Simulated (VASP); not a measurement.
Write the native input for VASP 6.6.1 that does the following.

| Item | Value |
| --- | --- |
| Task | single point |
| Functional | PBE |
| Potentials or basis | VASP PAW PBE potentials, release 64 (In_d) |
| Cutoff | 520 eV |
| k mesh | 10 × 10 × 10 |
| Occupations | gaussian, width 0.1 eV |
| Spin | no spin polarisation |
| Dipole correction | no |
| Further INCAR settings | ALGO = Fast; EDIFF = 1e-06; NBANDS = 34 |

The structure of In lies in POSCAR:

```
In
1.0
    2.6143402380     -4.4559855320      0.0000000000
    2.6143402380      4.4559855320      0.0000000000
    0.0000000000      0.0000000000      5.2370895424
In
4
Direct
    0.1568587702      0.8431412298      0.0796692165
    0.6568587702      0.3431412298      0.4203307835
    0.8431412298      0.1568587702      0.9203307835
    0.3431412298      0.6568587702      0.5796692165
```

The input as run:

INCAR

```
ALGO     = Fast           # electronic algorithm
EDIFF    = 1E-6           # SCF threshold, eV
ENCUT    = 520            # plane-wave cutoff, eV
GGA      = PE             # functional
ISIF     = 2              # what is computed and relaxed
ISMEAR   = 0              # smearing method
LASPH    = True           # aspherical terms in the spheres
LCHARG   = False          # write CHGCAR
LREAL    = False          # projectors in reciprocal space
LWAVE    = False          # write WAVECAR
NBANDS   = 34             # bands
NELM     = 80             # most SCF steps
PREC     = Accurate       # precision mode
SIGMA    = 0.1            # smearing width, eV
```

KPOINTS

```
k-points
0
Gamma
  10 10 10
```

Potentials or basis: VASP PAW PBE potentials, release 64 (In_d).

Launch:

```sh
$ cat potpaw_PBE.64/In_d/POTCAR > POTCAR
$ mpirun -np 1 vasp_std > vasp.out
```

It gave:

```json
{"Pressure": "0.1 GPa", "Band gap on the k mesh": "zero (bands 26 and 27 overlap by 1.06 eV)"}
```

Caveat: spin-orbit coupling is left out, which moves the levels of the heavy elements.

It took 6.9 min on 1 thread of Intel(R) Xeon(R) Platinum 8559C (Emerald Rapids), on a shared host, peak memory 0.64 GiB.
